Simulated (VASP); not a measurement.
# C18N in VASP: single point with PBE+D3(BJ)

Aim: the single point of C18N with PBE+D3(BJ).

Everything below comes from runs of VASP 6.6.1. Logs are shortened: lines on timing, memory, paths and dates and some standing lists are left out, and cuts for length are marked.

## Step 1: The cell of the first run

The cell holds a slab with vacuum, 19 atoms: a = 7.398 Å, b = 7.398 Å, c = 12.000 Å, α = 90.00°, β = 90.00°, γ = 120.00°.

## Step 2: Single point, PBE+D3(BJ), collinear spin, ferromagnetic start

Contents of INCAR:

```
SYSTEM = C18N
ALGO = Normal ; EDIFF = 1E-6
ENCUT = 520 ; GGA = PE
ISIF = 2 ; ISMEAR = -1
ISPIN = 2 ; IVDW = 12
LASPH = .TRUE. ; LCHARG = .TRUE.
LELF = .TRUE. ; LORBIT = 11
LREAL = Auto ; LVHAR = .TRUE.
LWAVE = .FALSE. ; MAGMOM = 0 0 0 0 0 0 0 0 0 0 0 0 0 0 0 0 0 0 0.28
NBANDS = 58 ; NELM = 150
PREC = Accurate ; SIGMA = 0.02
```

Contents of KPOINTS:

```
k-points
0
G
  2 2 1
  0 0 0
```

Contents of POSCAR:

```
C18N
1.0
    7.3980000000      0.0000000000      0.0000000000
   -3.6990000000      6.4068560000      0.0000000000
    0.0000000000      0.0000000000     12.0000000000
C N
18 1
Direct
   -0.0083449953     -0.0062277036      0.0874833333
    0.2117397778      0.1015006424      0.0654250000
   -0.0022693891      0.3342825248      0.0743666667
    0.2117971028      0.4391389474      0.0770000000
    0.0064499680      0.6680499765      0.0788333333
    0.2271917902      0.7811475707      0.0740333333
    0.3269645575      0.0067271685      0.0692500000
    0.5481160957      0.1101008045      0.0814500000
    0.3223824406      0.3290849677      0.0833250000
    0.5389161506      0.4334419253      0.0782333333
    0.3426149038      0.6772276449      0.0775166667
    0.5556241237      0.7713455711      0.0909833333
    0.6521997460     -0.0025753661      0.1225833333
    0.8839453623      0.1099291134      0.1070000000
    0.6628729395      0.3356404452      0.0781916667
    0.8887386473      0.4398725365      0.0781166667
    0.6619571571      0.6623841710      0.0800250000
    0.8815063346      0.7571732532      0.0805583333
    0.7729498654      0.0556591252      0.2217750000
```

Potentials or basis: VASP PAW PBE potentials, release 64 (C, N).

Started as:

```sh
> cat potpaw_PBE.64/C/POTCAR potpaw_PBE.64/N/POTCAR > POTCAR
> mpirun -np 1 vasp_std > vasp.out
```

OUTCAR:

```text
SYSTEM = C18N
   EDIFF = 1E-6
   ENCUT = 520
   GGA = PE
   ISIF = 2
   ISMEAR = -1
   ISPIN = 2
   IVDW = 12
   LASPH = .TRUE.
   LORBIT = 11
   LREAL = Auto
   NELM = 150
   PREC = Accurate
 IVDW          = 12

 ion  position               nearest neighbor table
   1  0.992  0.994  0.087-   2 1.43  14 1.45  18 1.52
   2  0.212  0.102  0.065-   7 1.35   1 1.43   9 1.47
   3  0.998  0.334  0.074-   4 1.37  16 1.38  14 1.49
   4  0.212  0.439  0.077-   3 1.37   9 1.42  11 1.53
   5  0.006  0.668  0.079-  18 1.38   6 1.42  16 1.46
   6  0.227  0.781  0.074-  11 1.41   5 1.42   7 1.45
   7  0.327  0.007  0.069-   2 1.35   8 1.43   6 1.45
   8  0.548  0.110  0.081-   7 1.43  15 1.45  13 1.47
   9  0.322  0.329  0.083-  10 1.39   4 1.42   2 1.47
  10  0.539  0.433  0.078-   9 1.39  15 1.42  17 1.47
  11  0.343  0.677  0.078-  12 1.38   6 1.41   4 1.53
  12  0.556  0.771  0.091-  11 1.38  17 1.39  13 1.50
  13  0.652  0.997  0.123-  19 1.42   8 1.47  14 1.50  12 1.50
  14  0.884  0.110  0.107-   1 1.45   3 1.49  13 1.50  19 1.55
  15  0.663  0.336  0.078-  10 1.42   8 1.45  16 1.45
  16  0.889  0.440  0.078-   3 1.38  15 1.45   5 1.46
  17  0.662  0.662  0.080-  12 1.39  18 1.41  10 1.47
  18  0.882  0.757  0.081-   5 1.38  17 1.41   1 1.52
  19  0.773  0.056  0.222-  13 1.42  14 1.55

  LATTYP: Found a hexagonal cell.
 ALAT       =     7.3980000000
 C/A-ratio  =     1.6220600162

  Lattice vectors:

 A1 = (   7.3980000000,   0.0000000000,   0.0000000000)
 A2 = (  -3.6990000000,   6.4068560000,   0.0000000000)
 A3 = (   0.0000000000,   0.0000000000,  12.0000000000)

Analysis of symmetry for initial positions (statically):
=====================================================================
 Subroutine PRICEL returns:
 Original cell was already a primitive cell.

 Routine SETGRP: Setting up the symmetry group for a
 hexagonal supercell.

 Subroutine GETGRP returns: Found  1 space group operations
 (whereof  1 operations were pure point group operations)
 out of a pool of 24 trial point group operations.

The static configuration has the point symmetry C_1 .

Analysis of symmetry for dynamics (positions and initial velocities):
=====================================================================
 Subroutine PRICEL returns:
 Original cell was already a primitive cell.

 Routine SETGRP: Setting up the symmetry group for a
 hexagonal supercell.

 Subroutine GETGRP returns: Found  1 space group operations
 (whereof  1 operations were pure point group operations)
 out of a pool of 24 trial point group operations.

The dynamic configuration has the point symmetry C_1 .

Analysis of structural, dynamic, and magnetic symmetry:
=====================================================================
 Subroutine PRICEL returns:
 Original cell was already a primitive cell.

 Routine SETGRP: Setting up the symmetry group for a
 hexagonal supercell.

 Subroutine GETGRP returns: Found  1 space group operations
 (whereof  1 operations were pure point group operations)
 out of a pool of 24 trial point group operations.

The overall configuration has the point symmetry C_1 .

 Subroutine INISYM returns: Found  1 space group operations
 (whereof  1 operations are pure point group operations),
 and found     1 'primitive' translations

----------------------------------------------------------------------------------------

                                     Primitive cell

  volume of cell :     568.7750

  direct lattice vectors                    reciprocal lattice vectors
     7.398000000  0.000000000  0.000000000     0.135171668  0.078041398  0.000000000
    -3.699000000  6.406856000  0.000000000     0.000000000  0.156082796  0.000000000
     0.000000000  0.000000000 12.000000000     0.000000000  0.000000000  0.083333333

  length of vectors
     7.398000000  7.398000054 12.000000000     0.156082797  0.156082796  0.083333333

  position of ions in fractional coordinates (direct lattice)
     0.991655005  0.993772296  0.087483333
     0.211739778  0.101500642  0.065425000
     0.997730611  0.334282525  0.074366667
[... 72 lines left out ...]
   number of dos      NEDOS =    301   number of ions     NIONS =     19
   total plane-waves  NPLWV = 282240
   dimension x,y,z NGX =    56 NGY =   56 NGZ =   90
   dimension x,y,z NGXF=   112 NGYF=  112 NGZF=  180
   ions per type =              18   1
   NGX,Y,Z   is equivalent  to a cutoff of  12.58, 12.58, 12.47 a.u.
   NGXF,Y,Z  is equivalent  to a cutoff of  25.17, 25.17, 24.94 a.u.
 SYSTEM =  C18N
   PREC   = accura    normal or accurate (medium, high low for compatibility)
   ISTART =      0    job   : 0-new  1-cont  2-samecut
   ICHARG =      2    charge: 1-file 2-atom 10-const
   ISPIN  =      2    spin polarized calculation?
   LNONCOLLINEAR =      F non collinear calculations
   LSORBIT =      F    spin-orbit coupling
   LASPH  =      T    aspherical Exc in radial PAW
   ENCUT  =  520.0 eV  38.22 Ry    6.18 a.u.  13.76 13.76 22.31*2*pi/ulx,y,z
   NELM   =    150;   NELMIN=  2; NELMDL= -5     # of ELM steps
   EDIFF  = 0.1E-05   stopping-criterion for ELM
   LREAL  =      T    real-space projection
   EDIFFG = 0.1E-04   stopping-criterion for IOM
   NSW    =      0    number of steps for IOM
   IBRION =     -1    ionic relax: 0-MD 1-quasi-New 2-CG
   NFREE  =      0    steps in history (QN), initial steepest desc. (CG)
   ISIF   =      2    stress and relaxation
   ISYM   =      2    0-nonsym 1-usesym 2-fastsym
   POTIM  = 0.5000    time-step for ionic-motion
   TEBEG  =    0.0;   TEEND  =   0.0 temperature during run
   PSTRESS=    0.0 pullay stress
   NELECT =      77.0000    total number of electrons
   NUPDOWN=      -1.0000    fix difference up-down
   EMIN   =  10.00;   EMAX   =-10.00  energy-range for DOS
   EFERMI =   0.00;   METHOD = LEGACY
   ISMEAR =    -1;   SIGMA  =   0.02  broadening in eV -4-tet -1-fermi 0-gaus
   EFERMI_NEDOS =   21; number of points for ismear=-14 and -15
   IALGO  =     38    algorithm
   IMIX   =      4    mixing-type and parameters
     AMIX     =   0.40;   BMIX     =  1.00
     AMIX_MAG =   1.60;   BMIX_MAG =  1.00
  volume/ion in A,a.u.               =      29.94       202.01
  Fermi-wavevector in a.u.,A,eV,Ry     =   0.840604  1.588512  9.614087  0.706615
  Thomas-Fermi vector in A             =   1.955013
   LORBIT       =     11    0 simple, 1 ext, 2 COOP (PROOUT), +10 PAW based schemes
   GGA     = PE    functional components
   LHFCALC =     F    Hartree Fock is set to
   AEXX    =    0.0000 exact exchange contribution
   IVDW    =    12    specifies the selected vdW correction
   LEPSILON=     F    determine dielectric tensor
   LRPA    =     F    only Hartree local field effects (RPA)
 spin polarized calculation
  energy-cutoff  :      520.00
  volume of cell :      568.78
 maximum number of plane-waves:     15363
 NGX is ok and might be reduce to    56

 number of electron      76.9999998 magnetization       0.5000074

 Free energy of the ion-electron system (eV)
  ---------------------------------------------------
  ext. energy  EPLUGINS =         0.00000000
  ---------------------------------------------------
  free energy    TOTEN  =      -168.36738415 eV

  energy without entropy =     -168.36346630  energy(sigma->0) =     -168.36542522

 E-fermi :  -2.2759     XC(G=0):  -3.8080

 val. band max:       -2.3274714499   @ k =   0.5000   0.5000   0.0000
 cond. band min:      -2.2346263807   @ k =   0.0000   0.5000   0.0000
 fundamental gap:      0.0928450692
 Fermi energy:        -2.2759491101

 spin component 1

 k-point     1 :       0.0000    0.0000    0.0000
  band No.  band energies     occupation
      1     -22.5896      1.00000
      2     -20.9048      1.00000
      3     -19.1230      1.00000
      4     -19.0523      1.00000
      5     -18.9429      1.00000
      6     -18.8581      1.00000
[... 201 lines left out ...]
     49       3.8681      0.00000
     50       4.2389      0.00000
 Fermi energy:        -2.2759491101

 spin component 2

 k-point     1 :       0.0000    0.0000    0.0000
  band No.  band energies     occupation
      1     -22.4040      1.00000
      2     -20.8286      1.00000
      3     -19.1210      1.00000
      4     -19.0476      1.00000
      5     -18.9426      1.00000
      6     -18.8619      1.00000
[... 201 lines left out ...]
     49       3.8743      0.00000
     50       4.2435      0.00000
 [bands above 50 left out]

------------------------ aborting loop because EDIFF is reached ----------------------------------------

 Edisp (eV)   -1.68618

 E8    (eV) :    -0.5221

  FORCE on cell =-STRESS in cart. coord.  units (eV):
  Direction    XX          YY          ZZ          XY          YZ          ZX
  --------------------------------------------------------------------------------------
  -------------------------------------------------------------------------------------
  Total       5.98671    -0.11293    -2.48103    -1.93775     0.96831     1.48640
  in kB      16.86392    -0.31812    -6.98879    -5.45844     2.72763     4.18702
  external pressure =        3.19 kB  Pullay stress =        0.00 kB

 VOLUME and BASIS-vectors are now :
 -----------------------------------------------------------------------------
  energy-cutoff  :      520.00
  volume of cell :      568.78
      direct lattice vectors                 reciprocal lattice vectors
     7.398000000  0.000000000  0.000000000     0.135171668  0.078041398  0.000000000
    -3.699000000  6.406856000  0.000000000     0.000000000  0.156082796  0.000000000
     0.000000000  0.000000000 12.000000000     0.000000000  0.000000000  0.083333333

 POSITION                                       TOTAL-FORCE (eV/Angst)
 -----------------------------------------------------------------------------------
      3.66030      6.36696      1.04980         1.244592     -2.499263     -1.529615
      1.19100      0.65030      0.78510        -3.509797      2.553500      2.032774
      6.14470      2.14170      0.89240        -0.821207     -1.589868      1.450476
     -0.05750      2.81350      0.92400         1.868637      2.786038     -0.174101
     -2.42340      4.28010      0.94600         0.548690     -2.425320     -0.595839
     -1.20870      5.00470      0.88840        -1.199194      0.587982      0.245658
[... 11 lines left out ...]
      3.72060      4.85110      0.96670        -1.465191      5.380951      0.629007
      5.51240      0.35660      2.66130         0.414433      0.875972     -0.606279
 -----------------------------------------------------------------------------------
    total drift:                                0.030738     -0.010248      0.011105

  FREE ENERGIE OF THE ION-ELECTRON SYSTEM (eV)
  ---------------------------------------------------
  free  energy   TOTEN  =      -170.0535685797 eV

  energy  without entropy=     -170.0496507255  energy(sigma->0) =     -170.05160965

 total charge

# of ion       s       p       d       tot
------------------------------------------
    1        0.856   1.693   0.000   2.549
    2        0.868   1.799   0.000   2.668
    3        0.874   1.814   0.000   2.688
    4        0.864   1.759   0.000   2.624
    5        0.866   1.796   0.000   2.662
    6        0.861   1.793   0.000   2.654
[... 11 lines left out ...]
   18        0.863   1.766   0.000   2.629
   19        1.321   2.320   0.000   3.641
--------------------------------------------------
tot         16.822  34.270   0.000  51.092

 magnetization (x)

# of ion       s       p       d       tot
------------------------------------------
    1        0.002  -0.005   0.000  -0.003
    2        0.001   0.002   0.000   0.003
    3        0.001   0.004   0.000   0.005
    4        0.000   0.001   0.000   0.001
    5        0.000   0.000   0.000   0.000
    6        0.000   0.001   0.000   0.001
[... 11 lines left out ...]
   18       -0.000  -0.004   0.000  -0.004
   19        0.009   0.353   0.000   0.363
--------------------------------------------------
tot          0.017   0.340   0.000   0.357
```

Wall time 15 min (1 thread of Intel Xeon Platinum 8259CL at 2.50GHz (Skylake/Cascade Lake), shared host); peak memory 0.86 GiB.

Results:

* Free energy: -170.0536 eV
* Largest force: 5.612 eV/Å
* Net moment: 0.50 μB per cell
* Site moments: C -0.00, +0.00, +0.01, +0.02, -0.01 (each value once); N +0.36 μB
* Valence electrons inside the program's atomic spheres: C 2.55, 2.67, 2.69, 2.62, 2.66, 2.65, 2.60, 2.64, 2.63, 2.58, 2.61 (each value once); N 3.64
* Dispersion energy per atom: -0.089 eV

Forces on the atoms (eV/Å):
```
C    1.245 -2.499 -1.530
C   -3.510  2.554  2.033
C   -0.821 -1.590  1.450
C    1.869  2.786 -0.174
C    0.549 -2.425 -0.596
C   -1.199  0.588  0.246
C    3.791 -2.726  0.117
C   -0.909  1.834  0.500
C    0.097 -1.187 -1.562
C    1.236  2.310 -0.010
C   -1.297 -3.881 -0.009
C   -0.785  1.328  0.009
C    0.197 -1.355 -1.691
C    1.444  0.629  0.760
C    0.394 -2.287  0.117
C   -1.372  1.749 -0.288
C    0.123 -2.084  0.606
C   -1.465  5.381  0.629
N    0.414  0.876 -0.606
```

Caveat: the k points lie up to 0.49 Å⁻¹ apart; there is no dipole correction, which matters where the two faces differ.
